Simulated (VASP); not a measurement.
A run of VASP 6.6.1 is set up as follows.

Contents of POSCAR:

```
Ge
1.0
    4.0122815125      0.0000000000      0.0000000000
   -2.0061407562      3.4747377169      0.0000000000
    0.0000000000      0.0000000000     23.3710000000
Ge
6
Direct
    0.0000000000      0.0000000000      0.3408925620
    0.3333333333      0.6666666667      0.3735643114
    0.3333333333      0.6666666667      0.4829188072
    0.6666666667      0.3333333333      0.5170811294
    0.6666666667      0.3333333333      0.6264357231
    0.0000000000      0.0000000000      0.6591074652
```

Contents of INCAR.step1:

```
PREC = Accurate
ENCUT = 450
ISMEAR = -1
SIGMA = 0.02
LREAL = F
LASPH = T
NELM = 120
NBANDS = 51
GGA = PE
ALGO = Normal
EDIFF = 1E-5
LWAVE = T
LCHARG = F
GGA_COMPAT = F
NELMDL = -8
```

File INCAR.step2:

```
PREC = Accurate
ENCUT = 450
EDIFF = 1E-6
ISMEAR = -1
SIGMA = 0.02
LREAL = F
LASPH = T
NELM = 120
ALGO = Normal
ISIF = 2
LWAVE = F
LCHARG = F
METAGGA = R2SCAN
LMIXTAU = T
NBANDS = 51
ISTART = 1
GGA_COMPAT = F
```

Contents of KPOINTS:

```
Automatic mesh
0
Gamma
  9 9 1
```

Potentials or basis: VASP PAW PBE potentials, release 64 (Ge_d).

Run with:

```console
$ cat potpaw_PBE.64/Ge_d/POTCAR > POTCAR
$ cp INCAR.step1 INCAR
$ mpirun -np 1 vasp_std > vasp.out
$ cp INCAR.step2 INCAR
$ mpirun -np 1 vasp_std > vasp.out
```

Problem. Estimate the largest force.

Solution. 0.024 eV/Å.

Problem. What does it give for the band gap on the k mesh?

Solution. 0.03 eV (least direct gap 0.20 eV).

Forces on the atoms (eV/Å):
```
Ge   0.000  0.000 -0.012
Ge   0.000  0.000  0.024
Ge   0.000  0.000 -0.002
Ge   0.000  0.000  0.002
Ge   0.000  0.000 -0.024
Ge   0.000  0.000  0.012
```

Caveat: the smearing spreads over this small gap; there is no dipole correction, which matters where the two faces differ; the PAW data sets were made with another functional, which shifts forces and pressure a little.

The r2SCAN single point behind this (6 atoms in its input) needed 36 min on one MPI rank of virtual AMD Turin. The host was shared with other jobs, which can slow a run.
